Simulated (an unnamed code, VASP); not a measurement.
One calculation of Mo, two programs

INCAR

```
PREC     = Accurate       # precision mode
ENCUT    = 520            # plane-wave cutoff, eV
EDIFF    = 1E-6           # SCF threshold, eV
ISMEAR   = 0              # smearing method
SIGMA    = 0.15           # smearing width, eV
LREAL    = False          # projectors in reciprocal space
LASPH    = True           # aspherical terms in the spheres
NELM     = 60             # most SCF steps
ALGO     = Fast           # electronic algorithm
ISIF     = 2              # what is computed and relaxed
LWAVE    = False          # write WAVECAR
LCHARG   = False          # write CHGCAR
GGA      = PS             # functional
NBANDS   = 13             # bands
```

File KPOINTS:

```
Automatic mesh
0
Gamma
  26 26 26
```

The input POSCAR:

```
Mo
1.0
   -1.4864207557      1.4864207557      1.6428860985
    1.4864207557     -1.4864207557      1.6428860985
    1.4864207557      1.4864207557     -1.6428860985
Mo
1
Direct
    0.0000000000      0.0000000000      0.0000000000
```

Input for the unnamed code:

```yaml
crystal:
  lattice:
    - [-1.4864207557, 1.4864207557, 1.6428860985]
    - [1.4864207557, -1.4864207557, 1.6428860985]
    - [1.4864207557, 1.4864207557, -1.6428860985]
  atoms:
    - { symbol: Mo, position: [0.0, 0.0, 0.0] }
basis:
  ecutwfc: 420
kpoints:
  mp_grid: { grid: [26, 26, 26] }
hamiltonian:
  xc: pbesol
scf:
  occupations: { method: gaussian, width: 0.15 }
output:
  forces: true
  stress: true
  eigenvalues: true
```

Change from the starting cell: strain -0.050 along x and y, +0.050 along z, atoms carried along.

Alike in both runs: task single point; functional PBEsol; k mesh 26 × 26 × 26; occupations gaussian, width 0.15 eV; no spin polarisation.

|  | VASP | unnamed code |
| --- | --- | --- |
| version | VASP 6.6.1 | unnamed code |
| potentials or method | VASP PAW PBE potentials, release 64 (Mo_sv) | scalar-relativistic, plane waves, PAW |
| plane-wave cutoff (eV) | 520 | 420 |
| valence electrons in the cell | 14 | 14 |

VASP gave:

| Quantity | Value |
| --- | --- |
| gap on the k mesh at the Fermi level (eV) | none |
| pressure (GPa) | 18.9 |
| traceless stress, the component that is largest in VASP (GPa) | -20.51 |

Estimate the unnamed code's values.

gap on the k mesh at the Fermi level (eV): none; pressure (GPa): 18.2; traceless stress, the component that is largest in VASP (GPa): -20.53.

VASP's potentials were made for PBE, not for PBEsol. A gap of «none» marks a metal or a gap that the smearing closes.

How long it took:

- unnamed code: 6 s of wall time on 2 threads of an Arm Neoverse V1, started by `dft run input.yaml --threads 2 --pin off --max-ram 5120MiB --backend cpu --events-out ev --progress --plain --runs-dir out`.

Each time is that of a single run on a shared host, so it is rough. A time includes anything else that the run computed. The unnamed code was a development build. These times show the scale of the cost.
